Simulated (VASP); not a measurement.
Write the native input for VASP 6.6.1 that does the following.

| Quantity | Value |
| --- | --- |
| Task | single point |
| Functional | PBE |
| Potentials or basis | VASP PAW PBE potentials, release 64 (Ac, As) |
| Cutoff | 500 eV |
| k mesh | 6 × 6 × 6 |
| Occupations | gaussian, width 0.05 eV |
| Spin | no spin polarisation |
| Dipole correction | no |
| Further INCAR settings | ALGO = Normal; EDIFF = 1e-06; NBANDS = 15 |

The structure of AcAs lies in POSCAR:

```
AcAs
1.0
    0.0000000000      3.5491941629      3.5491941629
    3.5491941629      0.0000000000      3.5491941629
    3.5491941629      3.5491941629      0.0000000000
Ac As
1 1
Direct
    0.0000000000      0.0000000000      0.0000000000
    0.2500000000      0.2500000000      0.2500000000
```

The input as run:

INCAR

```
SYSTEM = AcAs
PREC = Accurate
ENCUT = 500
EDIFF = 1E-6
ISMEAR = 0
SIGMA = 0.05
LREAL = .FALSE.
LASPH = .TRUE.
NELM = 200
ALGO = Normal
ISIF = 2
LWAVE = .FALSE.
LCHARG = .FALSE.
GGA = PE
NBANDS = 15
GGA_COMPAT = .FALSE.
LMAXMIX = 6
```

KPOINTS

```
regular mesh
0
G
  6 6 6
  0 0 0
```

Potentials or basis: VASP PAW PBE potentials, release 64 (Ac, As).

Launch:

```sh
$ cat potpaw_PBE.64/Ac/POTCAR potpaw_PBE.64/As/POTCAR > POTCAR
$ mpirun -np 1 vasp_std > vasp.out
```

Results of the run:

The pressure is -0.7 GPa. The band gap on the k mesh is 1.09 eV (least direct gap 1.50 eV).

Caveat: spin-orbit coupling is left out, which moves the levels of the heavy elements.

It took 47 s on 1 thread of AMD EPYC 7R43 64-Core Processor (Zen 3) (shared host), peak memory 0.21 GiB.
